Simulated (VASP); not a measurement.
# Ge (Fd-3m) in VASP: elastic constants with LDA

Aim: the elastic constants of Ge with LDA.

Program: VASP 6.6.1. These are calculated values, not measurements. Logs are shortened: lines on timing, memory, paths and dates and some standing lists are left out, and cuts for length are marked.

**1. The cell of the first run**

The structure is cubic, space group Fd-3m (No. 227). Conventional cell: a = 5.353 Å, b = 5.353 Å, c = 5.353 Å, α = 90.00°, β = 90.00°, γ = 90.00°. Within 3.1 Å of Ge (site symmetry -43m) lie 4 Ge at 2.32 Å.

**2. Elastic constants, LDA**

INCAR

```
SYSTEM = Ge
PREC = Accurate
ENCUT = 600
EDIFF = 1E-8
ISMEAR = -1
SIGMA = 0.1
LREAL = .False.
LASPH = .True.
NELM = 60
ALGO = Normal
ISIF = 3
LWAVE = .False.
LCHARG = .False.
NBANDS = 21
IBRION = 6
NFREE = 2
POTIM = 0.015
NSW = 1
```

KPOINTS

```
Automatic mesh
0
Gamma
  14 14 14
  0 0 0
```

POSCAR

```
Ge
1.0
    0.0000000000      2.6764240984      2.6764240984
    2.6764240984      0.0000000000      2.6764240984
    2.6764240984      2.6764240984      0.0000000000
Ge
2
Direct
    0.5000000000      0.5000000000      0.5000000000
    0.7500000000      0.7500000000      0.7500000000
```

Potentials or basis: VASP PAW LDA potentials, release 64 (Ge_d).

Started as:

```sh
$ cat potpaw_LDA.64/Ge_d/POTCAR > POTCAR
$ mpirun -np 1 vasp_std > vasp.out
```

OUTCAR:

```text
SYSTEM = Ge
   PREC = Accurate
   ENCUT = 600
   EDIFF = 1E-8
   ISMEAR = -1
   LREAL = .False.
   LASPH = .True.
   NELM = 60
   ISIF = 3
   IBRION = 6
   NFREE = 2
   POTIM = 0.015
   NSW = 1

 ion  position               nearest neighbor table
   1  0.500  0.500  0.500-   2 2.32   2 2.32   2 2.32   2 2.32
   2  0.750  0.750  0.750-   1 2.32   1 2.32   1 2.32   1 2.32

  LATTYP: Found a face centered cubic cell.
 ALAT       =     5.3528481968

  Lattice vectors:

 A1 = (   0.0000000000,   2.6764240984,   2.6764240984)
 A2 = (   2.6764240984,   0.0000000000,   2.6764240984)
 A3 = (   2.6764240984,   2.6764240984,   0.0000000000)

Analysis of symmetry for initial positions (statically):
=====================================================================
 Subroutine PRICEL returns:
 Original cell was already a primitive cell.

 Routine SETGRP: Setting up the symmetry group for a
 face centered cubic supercell.

 Subroutine GETGRP returns: Found 48 space group operations
 (whereof 24 operations were pure point group operations)
 out of a pool of 48 trial point group operations.

The static configuration has the point symmetry T_d .
 The point group associated with its full space group is O_h .

Analysis of symmetry for dynamics (positions and initial velocities):
=====================================================================
 Subroutine PRICEL returns:
 Original cell was already a primitive cell.

 Routine SETGRP: Setting up the symmetry group for a
 face centered cubic supercell.

 Subroutine GETGRP returns: Found 48 space group operations
 (whereof 24 operations were pure point group operations)
 out of a pool of 48 trial point group operations.

The dynamic configuration has the point symmetry T_d .
 The point group associated with its full space group is O_h .

 Subroutine INISYM returns: Found 48 space group operations
 (whereof 24 operations are pure point group operations),
 and found     1 'primitive' translations

----------------------------------------------------------------------------------------

                                     Primitive cell

  volume of cell :      38.3438

  direct lattice vectors                    reciprocal lattice vectors
     0.000000000  2.676424098  2.676424098    -0.186816432  0.186816432  0.186816432
     2.676424098  0.000000000  2.676424098     0.186816432 -0.186816432  0.186816432
     2.676424098  2.676424098  0.000000000     0.186816432  0.186816432 -0.186816432

  length of vectors
     3.785035259  3.785035259  3.785035259     0.323575552  0.323575552  0.323575552

  position of ions in fractional coordinates (direct lattice)
     0.500000000  0.500000000  0.500000000
     0.750000000  0.750000000  0.750000000

  ion indices of the primitive-cell ions
   primitive index   ion index
                 1           1
                 2           2

----------------------------------------------------------------------------------------

 KPOINTS: Automatic mesh

Automatic generation of k-mesh.
[... 103 lines left out ...]

--------------------------------------- Ionic step        1  -------------------------------------------

 number of electron      28.0000027 magnetization

 Free energy of the ion-electron system (eV)
  ---------------------------------------------------
  ext. energy  EPLUGINS =         0.00000000
  ---------------------------------------------------
  free energy    TOTEN  =       -10.13545874 eV

  energy without entropy =      -10.13355963  energy(sigma->0) =      -10.13450918

------------------------ aborting loop because EDIFF is reached ----------------------------------------

  FORCE on cell =-STRESS in cart. coord.  units (eV):
  Direction    XX          YY          ZZ          XY          YZ          ZX
  --------------------------------------------------------------------------------------
  -------------------------------------------------------------------------------------
  Total        3.6618705      3.6618705      3.6618705      0.0000000      0.0000000      0.0000000
  in kB      153.0096322    153.0096322    153.0096322      0.0000000      0.0000000      0.0000000
  external PRESSURE =     153.0096322 kB  Pullay stress =       0.0000000 kB
[... 89 lines left out ...]
  FREE ENERGIE OF THE ION-ELECTRON SYSTEM (eV)
  ---------------------------------------------------
  free  energy   TOTEN  =       -10.0753493571 eV

  energy  without entropy=      -10.0732226838  energy(sigma->0) =      -10.07428602

[... ionic steps 4 to 12 ...]

--------------------------------------- Ionic step       13  -------------------------------------------

 number of electron      28.0000024 magnetization

------------------------ aborting loop because EDIFF is reached ----------------------------------------
[... 67 lines left out ...]
--------------------------------------- Ionic step       15  -------------------------------------------

 number of electron      28.0000021 magnetization

 Free energy of the ion-electron system (eV)
  ---------------------------------------------------
  ext. energy  EPLUGINS =         0.00000000
  ---------------------------------------------------
  free energy    TOTEN  =       -10.13370246 eV

  energy without entropy =      -10.13175998  energy(sigma->0) =      -10.13273122

 E-fermi :   6.5889     XC(G=0): -11.0984

 val. band max:        6.5772987349   @ k =   0.0000   0.0000   0.0000
 cond. band min:       6.7267181246   @ k =   0.0000   0.4286   0.4286
 fundamental gap:      0.1494193896
 Fermi energy:         6.5889158452

 k-point     1 :       0.0000    0.0000    0.0000
  band No.  band energies     occupation
      1     -18.7682      2.00000
      2     -18.7631      2.00000
      3     -18.7575      2.00000
      4     -18.7115      2.00000
      5     -18.7114      2.00000
      6     -18.3936      2.00000
[... 565 lines left out ...]
     20      16.3048      0.00000
     21      16.8207      0.00000

 [... further k-points ...]
[... 5 lines left out ...]
  --------------------------------------------------------------------------------------
  -------------------------------------------------------------------------------------
  Total        3.6628243      3.6673563      3.6673563      0.0000000     -0.2331507      0.0000000
  in kB      153.0494868    153.2388559    153.2388559      0.0000000     -9.7420991      0.0000000
  external PRESSURE =     153.1757329 kB  Pullay stress =       0.0000000 kB
[... 17 lines left out ...]
  FREE ENERGIE OF THE ION-ELECTRON SYSTEM (eV)
  ---------------------------------------------------
  free  energy   TOTEN  =       -10.1337024625 eV

  energy  without entropy=      -10.1317599835  energy(sigma->0) =      -10.13273122

 INTERNAL STRAIN TENSORS FROM STRAINED CELLS
 ============================================

 INTERNAL STRAIN TENSOR FOR ION    1 for displacements in x,y,z  (eV/Angst):
          X           Y           Z          XY          YZ          ZX
  --------------------------------------------------------------------------------
  x     0.00000     0.00000     0.00000    -0.00000    15.54506     0.00000
  y     0.00000     0.00000     0.00000    -0.00000    -0.00000    15.54807
  z     0.00000     0.00000     0.00000    15.54694     0.00000     0.00000

 INTERNAL STRAIN TENSORS FROM DISPLACED ATOMS
 ============================================

 INTERNAL STRAIN TENSOR FOR ION    1 for displacements in x,y,z  (eV/Angst):
          X           Y           Z          XY          YZ          ZX
  --------------------------------------------------------------------------------
  x    -0.00000     0.00000     0.00000     0.00000    15.54227     0.00000
  y    -0.00000    -0.00000    -0.00000     0.00000     0.00000    15.54227
  z     0.00000     0.00000    -0.00000    15.54227     0.00000     0.00000

 INTERNAL STRAIN TENSOR FOR ION    2 for displacements in x,y,z  (eV/Angst):
          X           Y           Z          XY          YZ          ZX
  --------------------------------------------------------------------------------
  x     0.00000    -0.00000    -0.00000     0.00000   -15.54227     0.00000
  y     0.00000     0.00000     0.00000     0.00000     0.00000   -15.54227
  z    -0.00000    -0.00000     0.00000   -15.54227     0.00000     0.00000

 Eigenvectors and eigenvalues of the dynamical matrix
 ----------------------------------------------------

   1 f  =   10.236999 THz    64.320959 2PiTHz  341.469515 cm-1    42.336805 meV
             X         Y         Z           dx          dy          dz
      2.676424  2.676424  2.676424     0.000000    0.324402    0.628302
      4.014636  4.014636  4.014636     0.000000   -0.324402   -0.628302
[... 16 lines left out ...]
   5 f  =    0.000000 THz     0.000000 2PiTHz    0.000000 cm-1     0.000000 meV
             X         Y         Z           dx          dy          dz
      2.676424  2.676424  2.676424     0.707107    0.000000    0.000000
      4.014636  4.014636  4.014636     0.707107    0.000000    0.000000

   6 f/i=    0.000000 THz     0.000001 2PiTHz    0.000004 cm-1     0.000001 meV
             X         Y         Z           dx          dy          dz
      2.676424  2.676424  2.676424     0.000000   -0.653281   -0.270598
      4.014636  4.014636  4.014636     0.000000   -0.653281   -0.270598

--------------------------------------------------------------------------------------------------------

 ELASTIC MODULI CONTR FROM IONIC RELAXATION (kBar)
 Direction    XX          YY          ZZ          XY          YZ          ZX
 --------------------------------------------------------------------------------
 XX          -0.0000     -0.0000      0.0000     -0.0000      0.0000      0.0000
 YY          -0.0000     -0.0000     -0.0000     -0.0000     -0.0000      0.0000
 ZZ           0.0000     -0.0000     -0.0000      0.0000     -0.0000      0.0000
 XY          -0.0000     -0.0000      0.0000   -648.3874      0.0000      0.0000
 YZ           0.0000     -0.0000     -0.0000      0.0000   -648.3874      0.0000
 ZX           0.0000      0.0000      0.0000      0.0000      0.0000   -648.3874
 --------------------------------------------------------------------------------

 TOTAL ELASTIC MODULI (kBar)
 Direction    XX          YY          ZZ          XY          YZ          ZX
 --------------------------------------------------------------------------------
 XX        1720.5624    984.5509    984.5509     -0.0000      0.0000      0.0000
 YY         984.5509   1720.5624    984.5509     -0.0000     -0.0000      0.0000
 ZZ         984.5509    984.5509   1720.5624      0.0000     -0.0000      0.0000
 XY          -0.0000     -0.0000      0.0000    717.0775      0.0000      0.0000
 YZ           0.0000     -0.0000     -0.0000      0.0000    717.0775      0.0000
 ZX           0.0000      0.0000      0.0000      0.0000      0.0000    717.0775
 --------------------------------------------------------------------------------
```

Run time: 75 min. Hardware: 1 thread of Oxide Virtual Turin-like, shared host; peak memory 0.94 GiB.

What came out:

| Property | Result |
| --- | --- |
| Elastic constants C11, C12, C44 | 187, 114, 72 GPa |
| Voigt bulk modulus | 138 GPa |
| Highest phonon frequency at Γ | 341 cm⁻¹ |

Phonon frequencies in cm⁻¹ (negative: imaginary):
```tsv
q point	frequencies
(0.000, 0.000, 0.000)	0 0 0 341 341 341
```

Elastic tensor in Voigt notation (GPa, in the Cartesian axes of the cell as first typed):
```
187 114 114   0   0   0
114 187 114   0   0   0
114 114 187   0   0   0
  0   0   0  72   0   0
  0   0   0   0  72   0
  0   0   0   0   0  72
```

Clamped-ion elastic tensor (GPa):
```
187 114 114   0   0   0
114 187 114   0   0   0
114 114 187   0   0   0
  0   0   0 137   0   0
  0   0   0   0 137   0
  0   0   0   0   0 137
```

On the elastic constants: the cell is under a pressure of 15.3 GPa, the mean of the first three numbers on OUTCAR's first "in kB" line. By convention, VASP's IBRION = 6 tables give the curvature of the energy in logarithmic strain, while the moduli and stability follow from the slopes of stress against strain. In a stressed cell the two differ by the pressure in the nine constants of the upper-left block (C11, C12, …, C33). So 15.3 GPa was added to those nine, and the others, such as C44, are unchanged. That makes C11 187 GPa in place of 172, and the Voigt bulk modulus 138 GPa in place of 123. The table in the OUTCAR excerpt is as VASP printed it.

Caveat: the cell is under stress, which shifts elastic constants.
